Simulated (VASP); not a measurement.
# Al5Cu (Cm) in VASP: single point with PBE

Aim: the single point of Al5Cu with PBE.

Everything below comes from runs of VASP 6.6.1. Logs are shortened: lines on timing, memory, paths and dates and some standing lists are left out, and cuts for length are marked.

### Step 1. The cell of the first run

Symmetry: Cm, No. 8, monoclinic system. Conventional cell: a = 4.990 Å, b = 2.792 Å, c = 13.622 Å, α = 90.00°, β = 98.43°, γ = 90.00°. Within 3.4 Å of Al (site symmetry m) lie 3 Cu at 2.60 to 2.64 Å and 9 Al at 2.79 to 2.89 Å. Within 3.7 Å of Al (site symmetry m) lie 12 Al at 2.79 to 3.03 Å. Within 3.4 Å of Al (site symmetry m) lie 3 Cu at 2.59 to 2.62 Å and 9 Al at 2.79 to 2.86 Å. Al (site symmetry m) has 12 Al at 2.79 to 3.03 Å within 3.7 Å. Within 3.7 Å of Al (site symmetry m) lie 12 Al at 2.79 to 2.87 Å. Cu (site symmetry m) has 6 Al at 2.59 to 2.64 Å and 6 Cu at 2.79 to 2.86 Å within 3.4 Å.

### Step 2. Single point, PBE

The input, INCAR:

```
SYSTEM = Al5Cu
  PREC = Accurate
  ENCUT = 520
  EDIFF = 1E-7
  ISMEAR = 0
  SIGMA = 0.1
  LREAL = .FALSE.
  LASPH = .TRUE.
  NELM = 60
  ALGO = Normal
  ISIF = 2
  LWAVE = .FALSE.
  LCHARG = .FALSE.
  GGA = PE
  NBANDS = 22
```

The input, KPOINTS:

```
Automatic mesh
0
G
  8 8 2
  0 0 0
```

The input, POSCAR:

```
Al5Cu
1.0
    2.4952040051     -1.3961923342      0.0000000000
    2.4952040051      1.3961923342      0.0000000000
   -1.9970323259      0.0000000000     13.4750205835
Al Cu
5 1
Direct
    0.3142737156      0.3142737156      0.6494869839
    0.4019053773      0.4019053773      0.0023589466
    0.1970094869      0.1970094869      0.3486679813
    0.7008487919      0.7008487919      0.8245503874
    0.7947591169      0.7947591169      0.1762989229
    0.5907445329      0.5907445329      0.4986367778
```

Potentials or basis: VASP PAW PBE potentials, release 64 (Al, Cu).

Started as:

```sh
$ cat potpaw_PBE.64/Al/POTCAR potpaw_PBE.64/Cu/POTCAR > POTCAR
$ mpirun -np 1 vasp_std > vasp.out
```

OUTCAR:

```text
SYSTEM = Al5Cu
   PREC = Accurate
   ENCUT = 520
   EDIFF = 1E-7
   ISMEAR = 0
   LREAL = .FALSE.
   LASPH = .TRUE.
   NELM = 60
   ISIF = 2
   GGA = PE

 ion  position               nearest neighbor table
   1  0.314  0.314  0.649-   6 2.60   6 2.60   6 2.64   4 2.84   4 2.89   4 2.89
   2  0.402  0.402  0.002-   5 2.85   4 2.85   4 2.85   5 2.87   5 2.87   4 3.03
   3  0.197  0.197  0.349-   6 2.59   6 2.59   6 2.62   5 2.83   5 2.83   5 2.86
   4  0.701  0.701  0.825-   1 2.84   2 2.85   2 2.85   1 2.89   1 2.89   2 3.03
   5  0.795  0.795  0.176-   3 2.83   3 2.83   2 2.85   3 2.86   2 2.87   2 2.87
   6  0.591  0.591  0.499-   3 2.59   3 2.59   1 2.60   1 2.60   3 2.62   1 2.64

  LATTYP: Found a base centered monoclinic cell.
 ALAT       =     4.9904080102
 B/A-ratio  =     0.5595503740
 C/A-ratio  =     2.7296764957
 COS(beta)  =    -0.1466013131

  Lattice vectors:

 A1 = (   2.4952040051,  -1.3961923342,   0.0000000000)
 A2 = (   2.4952040051,   1.3961923342,   0.0000000000)
 A3 = (  -1.9970323259,   0.0000000000,  13.4750205835)

Analysis of symmetry for initial positions (statically):
=====================================================================
 Subroutine PRICEL returns:
 Original cell was already a primitive cell.

 Routine SETGRP: Setting up the symmetry group for a
 base centered monoclinic supercell.

 Subroutine GETGRP returns: Found  2 space group operations
 (whereof  2 operations were pure point group operations)
 out of a pool of  4 trial point group operations.

The static configuration has the point symmetry C_1h.

Analysis of symmetry for dynamics (positions and initial velocities):
=====================================================================
 Subroutine PRICEL returns:
 Original cell was already a primitive cell.

 Routine SETGRP: Setting up the symmetry group for a
 base centered monoclinic supercell.

 Subroutine GETGRP returns: Found  2 space group operations
 (whereof  2 operations were pure point group operations)
 out of a pool of  4 trial point group operations.

The dynamic configuration has the point symmetry C_1h.

 Subroutine INISYM returns: Found  2 space group operations
 (whereof  2 operations are pure point group operations),
 and found     1 'primitive' translations

----------------------------------------------------------------------------------------

                                     Primitive cell

[... 96 lines left out ...]
   ENCUT  =  520.0 eV  38.22 Ry    6.18 a.u.   5.32  5.32 25.33*2*pi/ulx,y,z
   NELM   =     60;   NELMIN=  2; NELMDL= -5     # of ELM steps
   EDIFF  = 0.1E-06   stopping-criterion for ELM
   LREAL  =      F    real-space projection
   EDIFFG = 0.1E-05   stopping-criterion for IOM
   NSW    =      0    number of steps for IOM
   IBRION =     -1    ionic relax: 0-MD 1-quasi-New 2-CG
   NFREE  =      0    steps in history (QN), initial steepest desc. (CG)
   ISIF   =      2    stress and relaxation
   ISYM   =      2    0-nonsym 1-usesym 2-fastsym
   POTIM  = 0.5000    time-step for ionic-motion
   TEBEG  =    0.0;   TEEND  =   0.0 temperature during run
   PSTRESS=    0.0 pullay stress
   NELECT =      26.0000    total number of electrons
   NUPDOWN=      -1.0000    fix difference up-down
   EMIN   =  10.00;   EMAX   =-10.00  energy-range for DOS
   EFERMI =   0.00;   METHOD = LEGACY
   ISMEAR =     0;   SIGMA  =   0.10  broadening in eV -4-tet -1-fermi 0-gaus
   EFERMI_NEDOS =   21; number of points for ismear=-14 and -15
   IALGO  =     38    algorithm
   IMIX   =      4    mixing-type and parameters
     AMIX     =   0.40;   BMIX     =  1.00
     AMIX_MAG =   1.60;   BMIX_MAG =  1.00
  volume/ion in A,a.u.               =      15.65       105.60
  Fermi-wavevector in a.u.,A,eV,Ry     =   1.067077  2.016483 15.492315  1.138653
  Thomas-Fermi vector in A             =   2.202682
   LORBIT       =      0    0 simple, 1 ext, 2 COOP (PROOUT), +10 PAW based schemes
   GGA     = PE    functional components
   LHFCALC =     F    Hartree Fock is set to
   AEXX    =    0.0000 exact exchange contribution
   IVDW    =     0    specifies the selected vdW correction
   LEPSILON=     F    determine dielectric tensor
   LRPA    =     F    only Hartree local field effects (RPA)
 non-spin polarized calculation
 Gauss-broadening in eV      SIGMA  =   0.10
  energy-cutoff  :      520.00
  volume of cell :       93.89
 maximum number of plane-waves:      2548
 NGX is ok and might be reduce to    24
   NGX = 11   NGY = 11   NGZ = 51

 number of electron      25.9999999 magnetization

 Free energy of the ion-electron system (eV)
  ---------------------------------------------------
  ext. energy  EPLUGINS =         0.00000000
  ---------------------------------------------------
  free energy    TOTEN  =       -22.50915019 eV

  energy without entropy =      -22.49546960  energy(sigma->0) =      -22.50230989

 E-fermi :   8.0042     XC(G=0): -10.5304

 val. band max:        7.9968056666   @ k =   0.3750   0.0000   0.0000
 cond. band min:       8.0296841866   @ k =   0.5000   0.3750   0.0000
 fundamental gap:      0.0328785200
 Fermi energy:         8.0042153053

 k-point     1 :       0.0000    0.0000    0.0000
  band No.  band energies     occupation
      1      -3.0250      2.00000
      2      -2.3555      2.00000
      3      -2.0031      2.00000
      4       0.0890      2.00000
      5       0.4921      2.00000
      6       3.4004      2.00000
[... 589 lines left out ...]
     21      15.3130      0.00000
     22      15.5910      0.00000

 [... further k-points ...]
[... 5 lines left out ...]
  --------------------------------------------------------------------------------------
  -------------------------------------------------------------------------------------
  Total       -0.2058870      0.1497331      0.1640693      0.0000000      0.0000000      0.1172869
  in kB       -3.5134103      2.5551573      2.7998012      0.0000000      0.0000000      2.0014710
  external PRESSURE =       0.6138494 kB  Pullay stress =       0.0000000 kB

 VOLUME and BASIS-vectors are now :
 -----------------------------------------------------------------------------
  energy-cutoff  :      520.00
  volume of cell :       93.89
      direct lattice vectors                 reciprocal lattice vectors
     2.495204005 -1.396192334  0.000000000     0.200384417 -0.358116849  0.029697480
     2.495204005  1.396192334  0.000000000     0.200384417  0.358116849  0.029697480
    -1.997032326  0.000000000 13.475020583     0.000000000  0.000000000  0.074211389

 POSITION                                       TOTAL-FORCE (eV/Angst)
 -----------------------------------------------------------------------------------
      0.27131      0.00000      8.75185        -0.009238      0.000000      0.007884
      2.00096      0.00000      0.03179         0.028360      0.000000     -0.007308
      0.28686      0.00000      4.69831         0.013103      0.000000     -0.033118
      1.85087      0.00000     11.11083        -0.033925      0.000000      0.059891
      3.61410      0.00000      2.37563        -0.006096      0.000000     -0.031988
      1.95226      0.00000      6.71914         0.007795      0.000000      0.004639
 -----------------------------------------------------------------------------------
    total drift:                                0.000225      0.000000      0.000481

  FREE ENERGIE OF THE ION-ELECTRON SYSTEM (eV)
  ---------------------------------------------------
  free  energy   TOTEN  =       -22.5091501891 eV

  energy  without entropy=      -22.4954695988  energy(sigma->0) =      -22.50230989
```

OSZICAR:

```text
N       E                     dE             d eps       ncg     rms          rms(c)
[... 12 lines left out ...]
DAV:  13    -0.225095135896E+02    0.98877E-03   -0.49190E-03  3038   0.952E-01    0.165E-01
DAV:  14    -0.225092878280E+02    0.22576E-03   -0.77942E-04  2760   0.343E-01    0.103E-01
DAV:  15    -0.225091581045E+02    0.12972E-03   -0.86380E-04  2458   0.770E-01    0.369E-02
DAV:  16    -0.225091545195E+02    0.35850E-05   -0.10915E-04  2946   0.247E-01    0.196E-02
DAV:  17    -0.225091512180E+02    0.33014E-05   -0.36724E-05  2336   0.160E-01    0.856E-03
DAV:  18    -0.225091508515E+02    0.36655E-06   -0.15882E-05  2444   0.112E-01    0.838E-03
DAV:  19    -0.225091501626E+02    0.68888E-06   -0.49523E-06  2416   0.632E-02    0.157E-03
DAV:  20    -0.225091501891E+02   -0.26501E-07   -0.27473E-07  1902   0.293E-03
   1 F= -.22509150E+02 E0= -.22502310E+02  d E =-.136806E-01
```

Wall time 2.3 min (1 thread of AMD EPYC 7R13 (Zen 3), shared host); peak memory 0.24 GiB.

Results:

```
Free energy            : -22.5092 eV
Pressure               : 0.1 GPa
Largest force          : 0.069 eV/Å
Band gap on the k mesh : zero (band 13 reaches 10.65 eV, above the bottom of band 14 at 6.80 eV)
```

Forces in eV/Å, atoms in the order of the input:
```
Al  -0.009  0.000  0.008
Al   0.028  0.000 -0.007
Al   0.013  0.000 -0.033
Al  -0.034  0.000  0.060
Al  -0.006  0.000 -0.032
Cu   0.008  0.000  0.005
```

Stress tensor (GPa, compression positive):
```
-0.35  0.00  0.20
 0.00  0.26  0.00
 0.20  0.00  0.28
```
